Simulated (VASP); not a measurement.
HfO2:

```
CELL_PARAMETERS angstrom
4.81353 0.00000 0.00000
0.00000 4.81353 0.00000
0.00000 0.00000 3.20542
ATOMIC_POSITIONS crystal
Hf 0.00000 0.00000 0.00000
Hf 0.50000 0.50000 0.50000
O 0.19496 0.80504 0.50000
O 0.30504 0.30504 0.00000
O 0.69496 0.69496 0.00000
O 0.80504 0.19496 0.50000
```

| Quantity | Value |
| --- | --- |
| Program | VASP 6.6.1 |
| Task | relaxation of cell and atoms |
| Functional | PBE |
| Potentials or basis | VASP PAW PBE potentials, release 64 (Hf_pv, O) |
| Cutoff | 600 eV |
| k mesh | 4 × 4 × 6 |
| Occupations | gaussian, width 0.02 eV |
| Spin | no spin polarisation |

At the start: pressure 5.4 GPa; volume 12.38 Å³/atom.

Problem. How do energy, volume and symmetry change on relaxing?

Solution. Over 6 steps the energy falls by 4.9 meV/atom and the volume is 12.67 Å³/atom (+2.4 %); space group P4_2/mnm (No. 136, to 0.1 Å) before and after.

The path:
```tsv
step	energy change (eV)	largest force (eV/Å)	pressure (GPa)	volume (Å³)
1	0.0000	0.0288	5.38	74.27
2	0.0412	0.1834	-7.47	78.83
3	-0.0283	0.0598	-0.10	76.00
4	-0.0283	0.0578	0.11	75.96
5	-0.0292	0.0129	0.10	76.05
6	-0.0292	0.0094	0.09	76.04
```

Final structure:
```cif
data_structure
_symmetry_space_group_name_H-M 'P 1'
_symmetry_Int_Tables_number 1
_cell_length_a 4.8566
_cell_length_b 4.8566
_cell_length_c 3.2240
_cell_angle_alpha 90.000
_cell_angle_beta 90.000
_cell_angle_gamma 90.000
_cell_volume 76.04
loop_
_atom_site_label
_atom_site_type_symbol
_atom_site_fract_x
_atom_site_fract_y
_atom_site_fract_z
_atom_site_occupancy
Hf1 Hf 0.00000 0.00000 0.00000 1
Hf2 Hf 0.50000 0.50000 0.50000 1
O1 O 0.19470 0.80530 0.50000 1
O2 O 0.30530 0.30530 0.00000 1
O3 O 0.69470 0.69470 0.00000 1
O4 O 0.80530 0.19470 0.50000 1
```

Timing: the PBE cell relaxation behind this (6 atoms in its input) needed 1.9 min of wall time on one MPI rank of Intel Xeon 6975P-C (Granite Rapids). The command was `mpirun -np 1 vasp_std > vasp.out`. The host was shared with other jobs, which can slow a run.
